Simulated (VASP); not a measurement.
# GePt2 (P-62m) in VASP: a series of runs, part 3 of 3

VASP 6.6.1. The steps go on from the part before.

## 4. Single point, PBEsol (14.30 Å³/atom)

This run uses another cell than the first one, of 14.30 Å³/atom.

The input, INCAR:

```
SYSTEM = GePt2
PREC = Accurate
ENCUT = 520
EDIFF = 1E-7
ISMEAR = 0
SIGMA = 0.1
LREAL = .FALSE.
LASPH = .TRUE.
NELM = 60
ALGO = Fast
ISIF = 2
LWAVE = .FALSE.
LCHARG = .TRUE.
GGA = PS
LELF = .TRUE.
LVHAR = .TRUE.
NBANDS = 61
```

The input, KPOINTS:

```
regular mesh
0
G
  6 6 10
  0 0 0
```

The input, POSCAR:

```
GePt2
1.0
    6.6829840987      0.0000000000      0.0000000000
   -3.3414920494      5.7876340025      0.0000000000
    0.0000000000      0.0000000000      3.3272371656
Ge Pt
3 6
Direct
    0.6666666667      0.3333333333      0.0000000000
    0.3333333333      0.6666666667      0.0000000000
    0.0000000000      0.0000000000      0.5000000000
    0.6201964254      0.0000000000      0.5000000000
    0.3798035746      0.3798035746      0.5000000000
    0.0000000000      0.6201964254      0.5000000000
    0.0000000000      0.2831786150      0.0000000000
    0.7168213850      0.7168213850      0.0000000000
    0.2831786150      0.0000000000      0.0000000000
```

Potentials or basis: VASP PAW PBE potentials, release 64 (Ge_d, Pt).

The run is started by

```console
> cat potpaw_PBE.64/Ge_d/POTCAR potpaw_PBE.64/Pt/POTCAR > POTCAR
> mpirun -np 1 vasp_std > vasp.out
```

OUTCAR:

```text
SYSTEM = GePt2
   PREC = Accurate
   ENCUT = 520
   EDIFF = 1E-7
   ISMEAR = 0
   LREAL = .FALSE.
   LASPH = .TRUE.
   NELM = 60
   ISIF = 2
   GGA = PS

 ion  position               nearest neighbor table
   1  0.667  0.333  0.000-   7 2.41   9 2.41   8 2.41   4 2.67   4 2.67   6 2.67   6 2.67   5 2.67
                             5 2.67
   2  0.333  0.667  0.000-   9 2.41   7 2.41   8 2.41   6 2.67   6 2.67   4 2.67   4 2.67   5 2.67
                             5 2.67
   3  0.000  0.000  0.500-   8 2.52   8 2.52   7 2.52   7 2.52   9 2.52   9 2.52   5 2.54   6 2.54
                             4 2.54
   4  0.620  0.000  0.500-   3 2.54   1 2.67   1 2.67   2 2.67   2 2.67   9 2.80   9 2.80   7 2.83
                             7 2.83   8 2.83   8 2.83
   5  0.380  0.380  0.500-   3 2.54   2 2.67   2 2.67   1 2.67   1 2.67   8 2.80   8 2.80   9 2.83
                             9 2.83   7 2.83   7 2.83
   6  0.000  0.620  0.500-   3 2.54   2 2.67   2 2.67   1 2.67   1 2.67   7 2.80   7 2.80   9 2.83
                             9 2.83   8 2.83   8 2.83
   7  0.000  0.283  0.000-   1 2.41   2 2.41   3 2.52   3 2.52   6 2.80   6 2.80   4 2.83   4 2.83
                             5 2.83   5 2.83   8 3.28   9 3.28
   8  0.717  0.717  0.000-   1 2.41   2 2.41   3 2.52   3 2.52   5 2.80   5 2.80   4 2.83   4 2.83
                             6 2.83   6 2.83   7 3.28   9 3.28
   9  0.283  0.000  0.000-   2 2.41   1 2.41   3 2.52   3 2.52   4 2.80   4 2.80   6 2.83   6 2.83
                             5 2.83   5 2.83   8 3.28   7 3.28

  LATTYP: Found a hexagonal cell.
 ALAT       =     6.6829840987
 C/A-ratio  =     0.4978669882

  Lattice vectors:

 A1 = (   6.6829840987,   0.0000000000,   0.0000000000)
 A2 = (  -3.3414920494,   5.7876340025,   0.0000000000)
 A3 = (   0.0000000000,   0.0000000000,   3.3272371656)

Analysis of symmetry for initial positions (statically):
=====================================================================
 Subroutine PRICEL returns:
 Original cell was already a primitive cell.

 Routine SETGRP: Setting up the symmetry group for a
 hexagonal supercell.

[... 156 lines left out ...]
   LORBIT       =      0    0 simple, 1 ext, 2 COOP (PROOUT), +10 PAW based schemes
   GGA     = PS    functional components
   LHFCALC =     F    Hartree Fock is set to
   AEXX    =    0.0000 exact exchange contribution
   IVDW    =     0    specifies the selected vdW correction
   LEPSILON=     F    determine dielectric tensor
   LRPA    =     F    only Hartree local field effects (RPA)
 non-spin polarized calculation
 RMM-DIIS sequential band-by-band and
 Gauss-broadening in eV      SIGMA  =   0.10
  energy-cutoff  :      520.00
  volume of cell :      128.69
 maximum number of plane-waves:      3502
 NGX is ok and might be reduce to    50

 number of electron     101.9999987 magnetization

 Free energy of the ion-electron system (eV)
  ---------------------------------------------------
  ext. energy  EPLUGINS =         0.00000000
  ---------------------------------------------------
  free energy    TOTEN  =       -59.57766085 eV

  energy without entropy =      -59.57291295  energy(sigma->0) =      -59.57528690

 E-fermi :  11.3858     XC(G=0): -13.5578

 val. band max:       11.3683164115   @ k =   0.3333   0.0000   0.1000
 cond. band min:      11.4192526157   @ k =   0.1667   0.0000   0.2000
 fundamental gap:      0.0509362042
 Fermi energy:        11.3858056647

 k-point     1 :       0.0000    0.0000    0.0000
  band No.  band energies     occupation
      1     -13.6063      2.00000
      2     -13.5918      2.00000
      3     -13.5918      2.00000
      4     -13.5859      2.00000
      5     -13.5797      2.00000
      6     -13.5745      2.00000
[... 1525 lines left out ...]
     60      17.5421      0.00000
     61      17.5691      0.00000

 [... further k-points ...]
[... 5 lines left out ...]
  --------------------------------------------------------------------------------------
  -------------------------------------------------------------------------------------
  Total       12.2673769     12.2673769     12.1877558     -0.0000000      0.0000000      0.0000000
  in kB      152.7239133    152.7239133    151.7326631     -0.0000000      0.0000000      0.0000000
  external PRESSURE =     152.3934966 kB  Pullay stress =       0.0000000 kB

 VOLUME and BASIS-vectors are now :
 -----------------------------------------------------------------------------
  energy-cutoff  :      520.00
  volume of cell :      128.69
      direct lattice vectors                 reciprocal lattice vectors
     6.682984099  0.000000000  0.000000000     0.149633754  0.086391088  0.000000000
    -3.341492049  5.787634002  0.000000000     0.000000000  0.172782177  0.000000000
     0.000000000  0.000000000  3.327237166     0.000000000  0.000000000  0.300549660

 POSITION                                       TOTAL-FORCE (eV/Angst)
 -----------------------------------------------------------------------------------
      3.34149      1.92921      0.00000        -0.000000      0.000000     -0.000000
     -0.00000      3.85842      0.00000        -0.000000      0.000000     -0.000000
      0.00000      0.00000      1.66362        -0.000000      0.000000     -0.000000
      4.14476      0.00000      1.66362        -0.003610      0.000000     -0.000000
      1.26911      2.19816      1.66362         0.001805      0.003127     -0.000000
     -2.07238      3.58947      1.66362         0.001805     -0.003127      0.000000
     -0.94624      1.63893      0.00000         0.000189     -0.000327     -0.000000
      2.39525      4.14870      0.00000         0.000189      0.000327     -0.000000
      1.89248      0.00000      0.00000        -0.000378      0.000000      0.000000
 -----------------------------------------------------------------------------------
    total drift:                               -0.000000     -0.000001     -0.000000

  FREE ENERGIE OF THE ION-ELECTRON SYSTEM (eV)
  ---------------------------------------------------
  free  energy   TOTEN  =       -59.5776608534 eV

  energy  without entropy=      -59.5729129469  energy(sigma->0) =      -59.57528690
```

OSZICAR:

```text
N       E                     dE             d eps       ncg     rms          rms(c)
DAV:   1     0.132491685299E+04    0.13249E+04   -0.44993E+04  7209   0.394E+03
DAV:   2     0.188495372996E+03   -0.11364E+04   -0.10897E+04  5140   0.110E+03
DAV:   3    -0.432727176342E+02   -0.23177E+03   -0.21950E+03  5522   0.238E+02
DAV:   4    -0.616439944974E+02   -0.18371E+02   -0.17803E+02  6112   0.763E+01
DAV:   5    -0.622042707906E+02   -0.56028E+00   -0.55775E+00  5804   0.135E+01    0.330E+01
RMM:   6    -0.598324002807E+02    0.23719E+01   -0.68538E+00  6958   0.104E+01    0.162E+01
RMM:   7    -0.596105893928E+02    0.22181E+00   -0.96944E-01  7203   0.459E+00    0.570E+00
RMM:   8    -0.595871141477E+02    0.23475E-01   -0.22122E-01  7409   0.192E+00    0.998E-01
RMM:   9    -0.595770856028E+02    0.10029E-01   -0.51708E-02  7338   0.108E+00    0.316E-01
RMM:  10    -0.595773272424E+02   -0.24164E-03   -0.15235E-02  7391   0.675E-01    0.154E-01
RMM:  11    -0.595775978692E+02   -0.27063E-03   -0.36631E-03  8043   0.252E-01    0.713E-02
RMM:  12    -0.595776528906E+02   -0.55021E-04   -0.76626E-04  7957   0.898E-02    0.185E-02
RMM:  13    -0.595776608851E+02   -0.79944E-05   -0.11803E-04  8286   0.356E-02    0.933E-03
RMM:  14    -0.595776608790E+02    0.60099E-08   -0.19294E-05  7535   0.157E-02    0.404E-03
RMM:  15    -0.595776610110E+02   -0.13195E-06   -0.48243E-06  6961   0.828E-03    0.235E-03
RMM:  16    -0.595776607783E+02    0.23266E-06   -0.15058E-06  6080   0.424E-03    0.876E-04
RMM:  17    -0.595776608534E+02   -0.75102E-07   -0.32951E-07  4591   0.234E-03
   1 F= -.59577661E+02 E0= -.59575287E+02  d E =-.474791E-02
```

stdout:

```text
[... 27 lines left out ...]
```

Run time: 4.5 min. Hardware: 1 thread of Intel Xeon 6975P-C (Granite Rapids), shared host; peak memory 0.41 GiB.

What came out:

```
Free energy            : -59.5777 eV
Pressure               : 15.2 GPa
Largest force          : 0.004 eV/Å
Band gap on the k mesh : zero (bands 51 and 52 overlap by 1.34 eV)
```

Forces in eV/Å, atoms in the order of the input:
```
Ge   0.000  0.000  0.000
Ge   0.000  0.000  0.000
Ge   0.000  0.000  0.000
Pt  -0.004  0.000  0.000
Pt   0.002  0.003  0.000
Pt   0.002 -0.003  0.000
Pt   0.000  0.000  0.000
Pt   0.000  0.000  0.000
Pt   0.000  0.000  0.000
```

Caveat: the cell stands under pressure; the PAW data sets were made with another functional, which shifts forces and pressure a little; spin-orbit coupling is left out, which moves the levels of the heavy elements.

## 5. Relaxation of cell and atoms, PBEsol

This run uses another cell than the first one, of 15.50 Å³/atom.

The input, INCAR:

```
SYSTEM = GePt2
ALGO = Normal
EDIFF = 1E-7
EDIFFG = -0.005
ENCUT = 620
GGA = PS
GGA_COMPAT = .False.
IBRION = 2
ISIF = 3
ISMEAR = 0
KPAR = 8
LASPH = .True.
LCHARG = .False.
LREAL = .False.
LWAVE = .False.
NELM = 120
NELMIN = 4
NSW = 100
PREC = Accurate
SIGMA = 0.1
```

The input, KPOINTS:

```
k-points
0
Gamma
  6 6 10
  0 0 0
```

The input, POSCAR:

```
GePt2
1.0
    6.7439868524      0.0000000000      0.0000000000
   -3.3719934262      5.8404639370      0.0000000000
    0.0000000000      0.0000000000      3.5409626800
Ge Pt
3 6
Direct
    0.6666666700      0.3333333300      0.0000000000
    0.3333333300      0.6666666700      0.0000000000
    0.0000000000      0.0000000000      0.5000000000
    0.6218124000      0.0000000000      0.5000000000
    0.3781876000      0.3781876000      0.5000000000
    0.0000000000      0.6218124000      0.5000000000
    0.0000000000      0.2830724900      0.0000000000
    0.7169275100      0.7169275100      0.0000000000
    0.2830724900      0.0000000000      0.0000000000
```

The run is started by

```console
> cat potpaw_PBE.64/Ge_d/POTCAR potpaw_PBE.64/Pt/POTCAR > POTCAR
> mpirun -np 8 vasp_std > vasp.out
```

It took 13 min on 8 MPI ranks of Intel Xeon Platinum 8375C at 2.90GHz (Ice Lake), shared host; peak memory 0.61 GiB.

Results (log left out):

```yaml
Free_energy: -59.9487 eV
Relaxed_volume: 15.22 Å³/atom
Relaxed_cell: a = 6.766 Å, b = 6.766 Å, c = 3.455 Å, α = 90.00°, β = 90.00°, γ = 120.00°
Space_group_after_relaxing_to_0.1_Å: P-62m (No. 189)
Energy_gained_by_relaxing: 3.6 meV/atom
Ionic_steps: 16
Pressure_after_relaxing: 0.0 GPa
Largest_force_after_relaxing: 0.005 eV/Å
Band_gap_on_the_k_mesh: zero (bands 51 and 52 overlap by 1.28 eV)
```

Forces on the atoms (eV/Å):
```
Ge   0.000  0.000  0.000
Ge   0.000  0.000  0.000
Ge   0.000  0.000  0.000
Pt   0.000  0.000  0.000
Pt   0.000  0.000  0.000
Pt   0.000  0.000  0.000
Pt  -0.002  0.004  0.000
Pt  -0.002 -0.004  0.000
Pt   0.005  0.000  0.000
```

The path:
| step | energy change (eV) | largest force (eV/Å) | pressure (GPa) | volume (Å³) |
| --- | --- | --- | --- | --- |
| 1 | 0.0000 | 0.0189 | -3.33 | 139.47 |
| 2 | 0.0693 | 0.1448 | 7.53 | 133.07 |
| 3 | -0.0237 | 0.0616 | 0.06 | 137.27 |
| 4 | -0.0281 | 0.0330 | 0.03 | 137.16 |
| 5 | -0.0301 | 0.0568 | 0.01 | 137.04 |
| 6 | -0.0303 | 0.0783 | 0.00 | 136.99 |
| 7 | -0.0312 | 0.0369 | 0.00 | 136.97 |
| 8 | -0.0313 | 0.0292 | 0.00 | 136.96 |
| 9 | -0.0313 | 0.0341 | 0.02 | 136.95 |
| 10 | -0.0316 | 0.0310 | -0.05 | 136.99 |
| 11 | -0.0321 | 0.0220 | -0.23 | 137.10 |
| 12 | -0.0319 | 0.0145 | -0.57 | 137.32 |
| 13 | -0.0322 | 0.0151 | -0.35 | 137.18 |
| 14 | -0.0322 | 0.0137 | -0.28 | 137.16 |
| 15 | -0.0324 | 0.0098 | -0.21 | 137.10 |
| 16 | -0.0326 | 0.0048 | 0.01 | 136.97 |

Final structure:
```yaml
crystal:
  lattice:
    - [6.76564, 0.00000, 0.00000]
    - [-3.38282, 5.85921, 0.00000]
    - [0.00000, 0.00000, 3.45522]
  atoms:
    - { symbol: Ge, position: [0.66667, 0.33333, 0.00000] }
    - { symbol: Ge, position: [0.33333, 0.66667, 0.00000] }
    - { symbol: Ge, position: [0.00000, 0.00000, 0.50000] }
    - { symbol: Pt, position: [0.62295, 0.00000, 0.50000] }
    - { symbol: Pt, position: [0.37705, 0.37705, 0.50000] }
    - { symbol: Pt, position: [0.00000, 0.62295, 0.50000] }
    - { symbol: Pt, position: [0.00000, 0.28495, 0.00000] }
    - { symbol: Pt, position: [0.71505, 0.71505, 0.00000] }
    - { symbol: Pt, position: [0.28495, 0.00000, 0.00000] }
```

Levels at points of the mesh, in eV from the Fermi level:
| k point | band 48 | band 49 | band 50 | band 51 | band 52 | band 53 | band 54 | band 55 |
| --- | --- | --- | --- | --- | --- | --- | --- | --- |
| (0.00, 0.00, 0.00) | -1.51 | -1.29 | -1.29 | -1.18 | -0.89 | 0.70 | 2.11 | 5.15 |
| (0.50, 0.00, 0.00) | -1.11 | -0.99 | -0.80 | -0.38 | 0.22 | 1.03 | 1.09 | 3.62 |
| (0.00, 0.00, 0.50) | -0.69 | -0.69 | 0.02 | 0.02 | 0.89 | 1.07 | 1.51 | 1.53 |
| (0.50, 0.00, 0.50) | -1.32 | -1.31 | -0.99 | -0.96 | 1.18 | 1.56 | 2.16 | 2.62 |

Caveat: the PAW data sets were made with another functional, which shifts forces and pressure a little; spin-orbit coupling is left out, which moves the levels of the heavy elements.

## 6. Summary

```tsv
task	cell	cutoff (eV)	second try	gap on the mesh (eV)	pressure (GPa)	largest force (eV/Å)
single point	a = 6.628, b = 6.628, c = 3.166 Å, angles 90.0, 90.0, 120.0°, 9 atoms, atomic positions A	520	-	none	37.2	0.01
single point	a = 6.648, b = 6.648, c = 3.255 Å, angles 90.0, 90.0, 120.0°, 9 atoms, atomic positions B	520	-	none	25.3	0.01
single point	a = 6.683, b = 6.683, c = 3.327 Å, angles 90.0, 90.0, 120.0°, 9 atoms, atomic positions C	520	-	none	15.2	-
relaxation of cell and atoms	relaxed from a = 6.744, b = 6.744, c = 3.541 Å, angles 90.0, 90.0, 120.0°, 9 atoms, atomic positions D	620	timeout	none	0.0	-
```

Alike in all rows: level PBEsol; potentials or basis VASP PAW PBE potentials, release 64 (Ge_d, Pt); no spin polarisation; k mesh 6 × 6 × 10; smearing gaussian 0.1 eV.

Caveats: the PAW data sets were made with another functional, which shifts forces and pressure a little; spin-orbit coupling is left out, which moves the levels of the heavy elements; the cell stands under pressure (at least some runs).

Absolute energies hang on the potentials; compare differences alone.

The gap in the log of VASP goes by the Fermi energy; the results here count the filled bands.